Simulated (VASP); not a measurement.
# CsAs2 in VASP: further runs, part 2 of 2

VASP 6.6.1. The steps go on from the part before.

## (3) Relaxation of cell and atoms, PBE

This run uses another cell than the first one, of 31.62 Å³/atom.

File INCAR:

```
SYSTEM = CsAs2
  PREC = Accurate
  ENCUT = 600
  EDIFF = 1E-6
  ISMEAR = 0
  SIGMA = 0.1
  LREAL = .False.
  LASPH = .True.
  NELM = 100
  ALGO = Normal
  ISIF = 3
  LWAVE = .False.
  LCHARG = .False.
  GGA = PE
  IBRION = 2
  NSW = 100
  EDIFFG = -0.01
```

File KPOINTS:

```
regular mesh
0
Gamma
  12 12 8
  0 0 0
```

File POSCAR:

```
CsAs2
1.0
    3.8625508871      0.0000000000      0.0000000000
    0.0000000000      3.8625508871      0.0000000000
    0.0000000000      0.0000000000      6.3572918632
Cs As
1 2
Direct
    0.0000000000      0.0000000000      0.0000000000
    0.5000000000      0.0000000000      0.5000000000
    0.0000000000      0.5000000000      0.5000000000
```

Potentials or basis: VASP PAW PBE potentials, release 64 (Cs_sv, As).

On the command line:

```sh
$ cat potpaw_PBE.64/Cs_sv/POTCAR potpaw_PBE.64/As/POTCAR > POTCAR
$ mpirun -np 1 vasp_std > vasp.out
```

OUTCAR:

```text
SYSTEM = CsAs2
   PREC = Accurate
   ENCUT = 600
   EDIFF = 1E-6
   ISMEAR = 0
   LREAL = .False.
   LASPH = .True.
   NELM = 100
   ISIF = 3
   GGA = PE
   IBRION = 2
   NSW = 100
   EDIFFG = -0.01

 ion  position               nearest neighbor table
   1  0.000  0.000  0.000-
   2  0.500  0.000  0.500-   3 2.73   3 2.73   3 2.73   3 2.73
   3  0.000  0.500  0.500-   2 2.73   2 2.73   2 2.73   2 2.73

  LATTYP: Found a simple tetragonal cell.
 ALAT       =     3.8625508871
 C/A-ratio  =     1.6458791221

  Lattice vectors:

 A1 = (   3.8625508871,   0.0000000000,   0.0000000000)
 A2 = (   0.0000000000,   3.8625508871,   0.0000000000)
 A3 = (   0.0000000000,   0.0000000000,   6.3572918632)

Analysis of symmetry for initial positions (statically):
=====================================================================
 Subroutine PRICEL returns:
 Original cell was already a primitive cell.

 Routine SETGRP: Setting up the symmetry group for a
 simple tetragonal supercell.

 Subroutine GETGRP returns: Found 16 space group operations
 (whereof 16 operations were pure point group operations)
 out of a pool of 16 trial point group operations.

The static configuration has the point symmetry D_4h.

Analysis of symmetry for dynamics (positions and initial velocities):
=====================================================================
 Subroutine PRICEL returns:
 Original cell was already a primitive cell.

 Routine SETGRP: Setting up the symmetry group for a
 simple tetragonal supercell.

 Subroutine GETGRP returns: Found 16 space group operations
 (whereof 16 operations were pure point group operations)
 out of a pool of 16 trial point group operations.

The dynamic configuration has the point symmetry D_4h.

 Subroutine INISYM returns: Found 16 space group operations
[... 139 lines left out ...]
--------------------------------------- Ionic step        1  -------------------------------------------

 number of electron      19.0000002 magnetization

 Free energy of the ion-electron system (eV)
  ---------------------------------------------------
  ext. energy  EPLUGINS =         0.00000000
  ---------------------------------------------------
  free energy    TOTEN  =       -10.57614268 eV

  energy without entropy =      -10.56978619  energy(sigma->0) =      -10.57296443

------------------------ aborting loop because EDIFF is reached ----------------------------------------

  FORCE on cell =-STRESS in cart. coord.  units (eV):
  Direction    XX          YY          ZZ          XY          YZ          ZX
  --------------------------------------------------------------------------------------
  -------------------------------------------------------------------------------------
  Total        0.0205826      0.0205826      0.2847492      0.0000000      0.0000000      0.0000000
  in kB        0.3476885      0.3476885      4.8100822      0.0000000      0.0000000      0.0000000
  external PRESSURE =       1.8351531 kB  Pullay stress =       0.0000000 kB
[... 61 lines left out ...]
--------------------------------------- Ionic step        3  -------------------------------------------

 number of electron      19.0000002 magnetization

 Free energy of the ion-electron system (eV)
  ---------------------------------------------------
  ext. energy  EPLUGINS =         0.00000000
  ---------------------------------------------------
  free energy    TOTEN  =       -10.57697482 eV

  energy without entropy =      -10.57054385  energy(sigma->0) =      -10.57375934

 E-fermi :   3.3412     XC(G=0):  -8.7253

 val. band max:        3.3399988420   @ k =   0.3333   0.0000   0.5000
 cond. band min:       3.3513835488   @ k =   0.3333   0.1667   0.3750
 fundamental gap:      0.0113847068
 Fermi energy:         3.3411612111

 k-point     1 :       0.0000    0.0000    0.0000
  band No.  band energies     occupation
      1     -19.5087      2.00000
      2      -9.4782      2.00000
      3      -6.3958      2.00000
      4      -5.7865      2.00000
      5      -5.7865      2.00000
      6      -3.0420      2.00000
      7       0.7131      2.00000
      8       0.7692      2.00000
      9       0.7692      2.00000
     10       3.9546      0.00000
     11       5.3200      0.00000
     12       5.7067      0.00000
     13       6.9952      0.00000
[... 354 lines left out ...]
  band No.  band energies     occupation
      1     -19.2743      2.00000
      2      -7.3872      2.00000
      3      -6.9556      2.00000
      4      -6.4875      2.00000
      5      -5.9429      2.00000
      6      -5.9410      2.00000
      7      -1.3940      2.00000
      8      -0.3827      2.00000
      9       1.8372      2.00000
     10       2.4657      2.00000
     11       5.1958      0.00000
     12       8.0030      0.00000
     13       8.5897      0.00000

 [... further k-points ...]

------------------------ aborting loop because EDIFF is reached ----------------------------------------

  FORCE on cell =-STRESS in cart. coord.  units (eV):
  Direction    XX          YY          ZZ          XY          YZ          ZX
  --------------------------------------------------------------------------------------
  -------------------------------------------------------------------------------------
  Total       -0.0140037     -0.0140037      0.0024319      0.0000000      0.0000000      0.0000000
  in kB       -0.2349981     -0.2349981      0.0408091      0.0000000      0.0000000      0.0000000
  external PRESSURE =      -0.1430623 kB  Pullay stress =       0.0000000 kB
[... 18 lines left out ...]
  FREE ENERGIE OF THE ION-ELECTRON SYSTEM (eV)
  ---------------------------------------------------
  free  energy   TOTEN  =       -10.5769748199 eV

  energy  without entropy=      -10.5705438528  energy(sigma->0) =      -10.57375934

 reached required accuracy - stopping structural energy minimisation
```

OSZICAR:

```text
N       E                     dE             d eps       ncg     rms          rms(c)
DAV:   1     0.104180027528E+03    0.10418E+03   -0.81880E+03  3640   0.134E+03
DAV:   2    -0.189308558161E+01   -0.10607E+03   -0.10276E+03  5098   0.189E+02
DAV:   3    -0.106815360200E+02   -0.87885E+01   -0.87181E+01  4640   0.585E+01
[... 21 lines left out ...]
       N       E                     dE             d eps       ncg     rms          rms(c)
DAV:   1    -0.105772012670E+02   -0.26447E-03   -0.72120E-03  3715   0.500E-01    0.586E-02
DAV:   2    -0.105770360423E+02    0.16522E-03   -0.21795E-04  4175   0.907E-02    0.309E-02
DAV:   3    -0.105769753413E+02    0.60701E-04   -0.20777E-04  4315   0.803E-02    0.665E-03
DAV:   4    -0.105769748199E+02    0.52136E-06   -0.32286E-06  4233   0.118E-02
   3 F= -.10576975E+02 E0= -.10573759E+02  d E =-.832144E-03
```

CONTCAR:

```text
CsAs2
   1.00000000000000
     3.8641669931573626    0.0000000000000000    0.0000000000000000
     0.0000000000000000    3.8641669931573626    0.0000000000000000
     0.0000000000000000    0.0000000000000000    6.3940903505430580
  Cs              As
     1     2
Direct
     0.0000000000000000    0.0000000000000000    0.0000000000000000
     0.5000000000000000    0.0000000000000000    0.5000000000000000
     0.0000000000000000    0.5000000000000000    0.5000000000000000

  0.00000000E+00  0.00000000E+00  0.00000000E+00
  0.00000000E+00  0.00000000E+00  0.00000000E+00
  0.00000000E+00  0.00000000E+00  0.00000000E+00
```

It took 2.2 min on 1 thread of Intel Xeon 6975P-C (Granite Rapids), shared host; peak memory 0.4 GiB.

Results:

```
Free energy                           : -10.5770 eV
Relaxed volume                        : 31.83 Å³/atom
Relaxed cell                          : a = 3.864 Å, b = 3.864 Å, c = 6.394 Å, α = 90.00°, β = 90.00°, γ = 90.00°
Space group after relaxing (to 0.1 Å) : P4/mmm (No. 123)
Energy gained by relaxing             : 0.3 meV/atom
Ionic steps                           : 3
Pressure after relaxing               : 0.0 GPa
Band gap on the k mesh                : zero (an odd number of electrons rules out a gap without spin polarisation)
```

The path:
```
step  energy change (eV)  largest force (eV/Å)  pressure (GPa)  volume (Å³)
   1              0.0000                0.0000            0.18        94.85
   2             -0.0008                0.0000            0.03        95.34
   3             -0.0008                0.0000           -0.01        95.48
```

Final structure:
```
CELL_PARAMETERS angstrom
3.86417 0.00000 0.00000
0.00000 3.86417 0.00000
0.00000 0.00000 6.39409
ATOMIC_POSITIONS crystal
Cs 0.00000 0.00000 0.00000
As 0.50000 0.00000 0.50000
As 0.00000 0.50000 0.50000
```

Levels at points of the mesh, in eV from the Fermi level:
| k point | band 8 | band 9 | band 10 | band 11 | band 12 | band 13 |
| --- | --- | --- | --- | --- | --- | --- |
| (0.00, 0.00, 0.00) | -2.57 | -2.57 | 0.61 | 1.98 | 2.37 | 3.65 |
| (0.50, 0.00, 0.00) | -0.71 | -0.08 | -0.05 | 0.47 | 0.74 | 2.56 |
| (0.50, 0.50, 0.00) | -5.12 | -1.14 | -1.14 | 1.25 | 4.04 | 5.91 |
| (0.00, 0.00, 0.50) | -2.64 | -2.64 | 0.99 | 1.44 | 3.94 | 3.97 |
| (0.50, 0.00, 0.50) | -1.14 | -0.18 | -0.03 | 0.71 | 0.76 | 2.64 |
| (0.50, 0.50, 0.50) | -4.88 | -0.37 | -0.37 | 0.68 | 3.35 | 3.65 |

Caveat: spin-orbit coupling is left out, which moves the levels of the heavy elements; an odd number of electrons without spin polarisation forces a metal; a magnetic or distorted state may lie lower.

## (4) Single point, PBE

This run uses another cell than the first one, of 31.62 Å³/atom.

File INCAR:

```
PREC = Accurate ; ENCUT = 500
EDIFF = 1E-6 ; ISMEAR = 0
SIGMA = 0.1 ; LREAL = False
LASPH = True ; NELM = 120
ALGO = Normal ; ISIF = 2
LWAVE = False ; LCHARG = False
GGA = PE ; NBANDS = 16
GGA_COMPAT = False
```

File KPOINTS:

```
Automatic mesh
0
Gamma
  4 4 4
```

File POSCAR:

```
CsAs2
1.0
    3.8625508871      0.0000000000      0.0000000000
    0.0000000000      3.8625508871      0.0000000000
    0.0000000000      0.0000000000      6.3572918632
Cs As
1 2
Direct
    0.0000000000      0.0000000000      0.0000000000
    0.5000000000      0.0000000000      0.4999015507
    0.0000000000      0.5000000000      0.5000984493
```

On the command line:

```sh
$ cat potpaw_PBE.64/Cs_sv/POTCAR potpaw_PBE.64/As/POTCAR > POTCAR
$ mpirun -np 1 vasp_std > vasp.out
```

Wall time 37 s (1 thread of Intel Xeon 8481C, shared host); peak memory 0.2 GiB.

The run converged. Its results:

| Quantity | Value |
| --- | --- |
| Free energy | -10.5090 eV |
| Pressure | 0.1 GPa |
| Band gap on the k mesh | zero (an odd number of electrons rules out a gap without spin polarisation) |

Levels at points of the mesh, in eV from the Fermi level:
| k point | band 7 | band 8 | band 9 | band 10 | band 11 | band 12 | band 13 | band 14 |
| --- | --- | --- | --- | --- | --- | --- | --- | --- |
| (0.00, 0.00, 0.00) | -2.72 | -2.58 | -2.58 | 0.43 | 1.84 | 2.17 | 3.60 | 5.17 |
| (0.50, 0.00, 0.00) | -2.10 | -0.81 | -0.08 | -0.07 | 0.44 | 0.71 | 2.39 | 4.50 |
| (0.50, 0.50, 0.00) | -5.27 | -5.14 | -1.29 | -1.29 | 1.06 | 3.90 | 5.87 | 6.13 |
| (0.00, 0.00, 0.50) | -3.84 | -2.66 | -2.66 | 0.79 | 1.26 | 3.85 | 3.89 | 5.41 |
| (0.50, 0.00, 0.50) | -1.77 | -1.26 | -0.20 | -0.04 | 0.70 | 0.74 | 2.49 | 2.66 |
| (0.50, 0.50, 0.50) | -5.11 | -4.87 | -0.49 | -0.49 | 0.47 | 3.23 | 3.49 | 3.49 |

Caveat: the k points lie up to 0.41 Å⁻¹ apart, too coarse for converged energies and pressures of a metal; spin-orbit coupling is left out, which moves the levels of the heavy elements; an odd number of electrons without spin polarisation forces a metal; a magnetic or distorted state may lie lower.

## (5) Summary

```csv
task,cell,k mesh,cutoff (eV),gap on the mesh (eV),pressure (GPa)
single point,"a = 3.859, b = 3.859, c = 6.386 Å, 3 atoms, atomic positions A",12 × 12 × 8,520,none,0.1
relaxation of cell and atoms,"relaxed from a = 3.863, b = 3.863, c = 6.357 Å, 3 atoms, atomic positions A",12 × 12 × 8,600,none,0.0
single point,"a = 3.863, b = 3.863, c = 6.357 Å, 3 atoms, atomic positions B",4 × 4 × 4,500,none,0.1
```

Alike in all rows: level PBE; potentials or basis VASP PAW PBE potentials, release 64 (Cs_sv, As); no spin polarisation; smearing gaussian 0.1 eV.

Caveats: some runs use coarse meshes; spin-orbit coupling is left out, which moves the levels of the heavy elements; an odd number of electrons without spin polarisation forces a metal; a magnetic or distorted state may lie lower.

Absolute energies hang on the potentials; compare differences alone.

The gap in the log of VASP goes by the Fermi energy; the results here count the filled bands.